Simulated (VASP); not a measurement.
# WSe2 (R3m) in VASP: single point with PBE

Aim: the single point of WSe2 with PBE.

Everything below comes from runs of VASP 6.6.1. Logs are shortened: lines on timing, memory, paths and dates and some standing lists are left out, and cuts for length are marked.

### Step 1. The cell of the first run

It takes space group R3m (No. 160, trigonal). Conventional cell: a = 3.321 Å, b = 3.321 Å, c = 22.817 Å, α = 90.00°, β = 90.00°, γ = 120.00°. W (site symmetry 3m) has 6 Se at 2.55 Å and 6 W at 3.32 Å within 3.4 Å. Within 3.4 Å of Se (site symmetry 3m) lie 3 W at 2.55 Å and 7 Se at 3.32 to 3.36 Å. Se (site symmetry 3m) has 3 W at 2.55 Å and 7 Se at 3.32 to 3.36 Å within 3.4 Å.

### Step 2. Single point, PBE

INCAR reads:

```
SYSTEM = WSe2
PREC     = Accurate       ! precision mode
ENCUT    = 520            ! plane-wave cutoff, eV
EDIFF    = 1E-7           ! SCF threshold, eV
ISMEAR   = 0              ! smearing method
SIGMA    = 0.02           ! smearing width, eV
LREAL    = .FALSE.        ! projectors in reciprocal space
LASPH    = .TRUE.         ! aspherical terms in the spheres
NELM     = 60             ! most SCF steps
ALGO     = Normal         ! electronic algorithm
ISIF     = 2              ! what is computed and relaxed
LWAVE    = .FALSE.        ! write WAVECAR
LCHARG   = .TRUE.         ! write CHGCAR
GGA      = PE             ! functional
LELF     = .TRUE.         ! ELF
LVHAR    = .TRUE.       
NBANDS   = 20             ! bands
```

KPOINTS reads:

```
regular mesh
0
G
  12 12 12
  0 0 0
```

POSCAR reads:

```
WSe2
1.0
    1.6604486100      0.9586604519      7.6055402624
   -1.6604486100      0.9586604519      7.6055402624
    0.0000000000     -1.9173209039      7.6055402624
W Se
1 2
Direct
    0.6667789523      0.6667789523      0.6667789523
    0.4069893111      0.4069893111      0.4069893111
    0.2598987365      0.2598987365      0.2598987365
```

Potentials or basis: VASP PAW PBE potentials, release 64 (W_sv, Se).

On the command line:

```console
$ cat potpaw_PBE.64/W_sv/POTCAR potpaw_PBE.64/Se/POTCAR > POTCAR
$ mpirun -np 1 vasp_std > vasp.out
```

OUTCAR:

```text
SYSTEM = WSe2
   PREC = Accurate
   ENCUT = 520
   EDIFF = 1E-7
   ISMEAR = 0
   LREAL = .FALSE.
   LASPH = .TRUE.
   NELM = 60
   ISIF = 2
   GGA = PE

 ion  position               nearest neighbor table
   1  0.667  0.667  0.667-   2 2.55   2 2.55   2 2.55   3 2.55   3 2.55   3 2.55
   2  0.407  0.407  0.407-   1 2.55   1 2.55   1 2.55
   3  0.260  0.260  0.260-   1 2.55   1 2.55   1 2.55

  LATTYP: Found a trigonal (rhomboedric) cell.
 ALAT       =     7.8434917053
 COS(alpha) =     0.9103682264

  Lattice vectors:

 A1 = (   1.6604486100,   0.9586604519,   7.6055402624)
 A2 = (  -1.6604486100,   0.9586604519,   7.6055402624)
 A3 = (   0.0000000000,  -1.9173209039,   7.6055402624)

Analysis of symmetry for initial positions (statically):
=====================================================================
 Subroutine PRICEL returns:
 Original cell was already a primitive cell.

 Routine SETGRP: Setting up the symmetry group for a
 trigonal (rhombohedral) supercell.

 Subroutine GETGRP returns: Found  6 space group operations
 (whereof  6 operations were pure point group operations)
 out of a pool of 12 trial point group operations.

The static configuration has the point symmetry C_3v.

Analysis of symmetry for dynamics (positions and initial velocities):
=====================================================================
 Subroutine PRICEL returns:
 Original cell was already a primitive cell.

 Routine SETGRP: Setting up the symmetry group for a
 trigonal (rhombohedral) supercell.

 Subroutine GETGRP returns: Found  6 space group operations
 (whereof  6 operations were pure point group operations)
 out of a pool of 12 trial point group operations.

The dynamic configuration has the point symmetry C_3v.

 Subroutine INISYM returns: Found  6 space group operations
 (whereof  6 operations are pure point group operations),
 and found     1 'primitive' translations

----------------------------------------------------------------------------------------

                                     Primitive cell

  volume of cell :      72.6393

  direct lattice vectors                    reciprocal lattice vectors
     1.660448610  0.958660452  7.605540262     0.301123442  0.173853700  0.043827700
    -1.660448610  0.958660452  7.605540262    -0.301123442  0.173853700  0.043827700
     0.000000000 -1.917320904  7.605540262     0.000000000 -0.347707400  0.043827700

  length of vectors
[... 76 lines left out ...]
   ISTART =      0    job   : 0-new  1-cont  2-samecut
   ICHARG =      2    charge: 1-file 2-atom 10-const
   ISPIN  =      1    spin polarized calculation?
   LNONCOLLINEAR =      F non collinear calculations
   LSORBIT =      F    spin-orbit coupling
   LASPH  =      T    aspherical Exc in radial PAW
   ENCUT  =  520.0 eV  38.22 Ry    6.18 a.u.  14.58 14.58 14.58*2*pi/ulx,y,z
   NELM   =     60;   NELMIN=  2; NELMDL= -5     # of ELM steps
   EDIFF  = 0.1E-06   stopping-criterion for ELM
   LREAL  =      F    real-space projection
   EDIFFG = 0.1E-05   stopping-criterion for IOM
   NSW    =      0    number of steps for IOM
   IBRION =     -1    ionic relax: 0-MD 1-quasi-New 2-CG
   NFREE  =      0    steps in history (QN), initial steepest desc. (CG)
   ISIF   =      2    stress and relaxation
   ISYM   =      2    0-nonsym 1-usesym 2-fastsym
   POTIM  = 0.5000    time-step for ionic-motion
   TEBEG  =    0.0;   TEEND  =   0.0 temperature during run
   PSTRESS=    0.0 pullay stress
   NELECT =      26.0000    total number of electrons
   NUPDOWN=      -1.0000    fix difference up-down
   EMIN   =  10.00;   EMAX   =-10.00  energy-range for DOS
   EFERMI =   0.00;   METHOD = LEGACY
   ISMEAR =     0;   SIGMA  =   0.02  broadening in eV -4-tet -1-fermi 0-gaus
   EFERMI_NEDOS =   21; number of points for ismear=-14 and -15
   IALGO  =     38    algorithm
   IMIX   =      4    mixing-type and parameters
     AMIX     =   0.40;   BMIX     =  1.00
     AMIX_MAG =   1.60;   BMIX_MAG =  1.00
  volume/ion in A,a.u.               =      24.21       163.40
  Fermi-wavevector in a.u.,A,eV,Ry     =   1.162364  2.196549 18.382691  1.351090
  Thomas-Fermi vector in A             =   2.298926
   LORBIT       =      0    0 simple, 1 ext, 2 COOP (PROOUT), +10 PAW based schemes
   GGA     = PE    functional components
   LHFCALC =     F    Hartree Fock is set to
   AEXX    =    0.0000 exact exchange contribution
   IVDW    =     0    specifies the selected vdW correction
   LEPSILON=     F    determine dielectric tensor
   LRPA    =     F    only Hartree local field effects (RPA)
 non-spin polarized calculation
 Gauss-broadening in eV      SIGMA  =   0.02
  energy-cutoff  :      520.00
  volume of cell :       72.64
 maximum number of plane-waves:      1975
   NGX = 29   NGY = 29   NGZ = 29

 number of electron      25.9999999 magnetization

 Free energy of the ion-electron system (eV)
  ---------------------------------------------------
  ext. energy  EPLUGINS =         0.00000000
  ---------------------------------------------------
  free energy    TOTEN  =       -21.62773949 eV

  energy without entropy =      -21.62773949  energy(sigma->0) =      -21.62773949

 E-fermi :   4.2809     XC(G=0):  -9.5361

 val. band max:        4.1621376964   @ k =  -0.1667   0.5000   0.1667
 cond. band min:       5.6642661247   @ k =  -0.1667   0.1667   0.0000
 fundamental gap:      1.5021284283
 Fermi energy:         4.2809136979

 k-point     1 :       0.0000    0.0000    0.0000
  band No.  band energies     occupation
      1     -69.9192      2.00000
      2     -34.1381      2.00000
      3     -34.0366      2.00000
      4     -34.0366      2.00000
      5     -10.5389      2.00000
      6      -9.2680      2.00000
[... 541 lines left out ...]
     19      11.8934      0.00000
     20      12.5997      0.00000

 [... further k-points ...]
[... 5 lines left out ...]
  --------------------------------------------------------------------------------------
  -------------------------------------------------------------------------------------
  Total        0.1001631      0.1001631      0.1543148      0.0000000     -0.0000000      0.0000000
  in kB        2.2092608      2.2092608      3.4036638      0.0000000     -0.0000000      0.0000000
  external PRESSURE =       2.6073951 kB  Pullay stress =       0.0000000 kB

 VOLUME and BASIS-vectors are now :
 -----------------------------------------------------------------------------
  energy-cutoff  :      520.00
  volume of cell :       72.64
      direct lattice vectors                 reciprocal lattice vectors
     1.660448610  0.958660452  7.605540262     0.301123442  0.173853700  0.043827700
    -1.660448610  0.958660452  7.605540262    -0.301123442  0.173853700  0.043827700
     0.000000000 -1.917320904  7.605540262     0.000000000 -0.347707400  0.043827700

 POSITION                                       TOTAL-FORCE (eV/Angst)
 -----------------------------------------------------------------------------------
      0.00000     -0.00000     15.21364         0.000000     -0.000000      0.000034
      0.00000     -0.00000      9.28612         0.000000     -0.000000      0.044591
      0.00000     -0.00000      5.93001         0.000000      0.000000     -0.044625
 -----------------------------------------------------------------------------------
    total drift:                                0.000000      0.000000      0.000082

  FREE ENERGIE OF THE ION-ELECTRON SYSTEM (eV)
  ---------------------------------------------------
  free  energy   TOTEN  =       -21.6277394933 eV

  energy  without entropy=      -21.6277394933  energy(sigma->0) =      -21.62773949
```

OSZICAR:

```text
N       E                     dE             d eps       ncg     rms          rms(c)
DAV:   1     0.184732163178E+03    0.18473E+03   -0.14487E+04  8768   0.122E+03
DAV:   2    -0.125347229031E+02   -0.19727E+03   -0.19034E+03  8944   0.307E+02
DAV:   3    -0.225016946045E+02   -0.99670E+01   -0.98524E+01  9536   0.652E+01
DAV:   4    -0.226444571291E+02   -0.14276E+00   -0.14263E+00  8920   0.826E+00
DAV:   5    -0.226460721505E+02   -0.16150E-02   -0.16149E-02  9128   0.995E-01    0.202E+01
DAV:   6    -0.218444297842E+02    0.80164E+00   -0.53061E+00  8188   0.145E+01    0.676E+00
DAV:   7    -0.216918926288E+02    0.15254E+00   -0.15745E+00  7916   0.649E+00    0.435E+00
DAV:   8    -0.216274492318E+02    0.64443E-01   -0.26442E-01  8740   0.335E+00    0.609E-01
DAV:   9    -0.216274822407E+02   -0.33009E-04   -0.13206E-02  8836   0.692E-01    0.355E-01
DAV:  10    -0.216276209359E+02   -0.13870E-03   -0.19977E-03  8280   0.341E-01    0.605E-02
DAV:  11    -0.216276873286E+02   -0.66393E-04   -0.21092E-04  8720   0.101E-01    0.509E-02
DAV:  12    -0.216277271410E+02   -0.39812E-04   -0.68163E-05  7952   0.506E-02    0.132E-02
DAV:  13    -0.216277386189E+02   -0.11478E-04   -0.22413E-05  8256   0.320E-02    0.445E-03
DAV:  14    -0.216277394437E+02   -0.82475E-06   -0.16702E-06  8660   0.775E-03    0.117E-03
DAV:  15    -0.216277394933E+02   -0.49654E-07   -0.18138E-07  7788   0.265E-03
   1 F= -.21627739E+02 E0= -.21627739E+02  d E =-.751185E-19
```

It took 30 min on 1 thread of Intel Xeon Platinum 8259CL at 2.50GHz (Skylake/Cascade Lake), shared host; peak memory 0.62 GiB.

What came out:

| Quantity | Value |
| --- | --- |
| Free energy | -21.6277 eV |
| Pressure | 0.3 GPa |
| Largest force | 0.045 eV/Å |
| Band gap on the k mesh | 1.50 eV (least direct gap 1.55 eV) |

Forces in eV/Å, atoms in the order of the input:
```
W    0.000  0.000  0.000
Se   0.000  0.000  0.045
Se   0.000  0.000 -0.045
```

Caveat: spin-orbit coupling is left out, which moves the levels of the heavy elements.
